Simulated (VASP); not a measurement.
Input of a VASP 6.6.1 run:

Contents of INCAR:

```
SYSTEM = TePt
ALGO = Normal ; EDIFF = 1E-6
ENCUT = 500 ; GGA = PS
GGA_COMPAT = .FALSE. ; ISIF = 2
ISMEAR = -1 ; LASPH = .TRUE.
LCHARG = .FALSE. ; LREAL = .FALSE.
LWAVE = .FALSE. ; NBANDS = 24
NELM = 120 ; PREC = Accurate
SIGMA = 0.05
```

KPOINTS

```
k-points
0
G
  6 6 4
  0 0 0
```

The input POSCAR:

```
TePt
1.0
    4.2277775114      0.0000000000      0.0000000000
   -2.1138887557      3.6613627264      0.0000000000
    0.0000000000      0.0000000000      5.5281330565
Te Pt
2 2
Direct
    0.3333333333      0.6666666667      0.2500000000
    0.6666666667      0.3333333333      0.7500000000
    0.0000000000      0.0000000000      0.0000000000
    0.0000000000      0.0000000000      0.5000000000
```

Potentials or basis: VASP PAW PBE potentials, release 64 (Te, Pt).

Launch:

```bash
$ cat potpaw_PBE.64/Te/POTCAR potpaw_PBE.64/Pt/POTCAR > POTCAR
$ mpirun -np 1 vasp_std > vasp.out
```

**Question.** Predict the pressure.

**Answer.** -0.2 GPa.

**Question.** Predict the band gap on the k mesh.

**Answer.** Zero (bands 16 and 17 overlap by 1.42 eV).

Caveat: the PAW data sets were made with another functional, which shifts forces and pressure a little; spin-orbit coupling is left out, which moves the levels of the heavy elements.

Run time: the PBEsol single point behind this (4 atoms in its input) took 46 s on one MPI rank of Intel Xeon 8481C. The host was shared, so the time is rough.
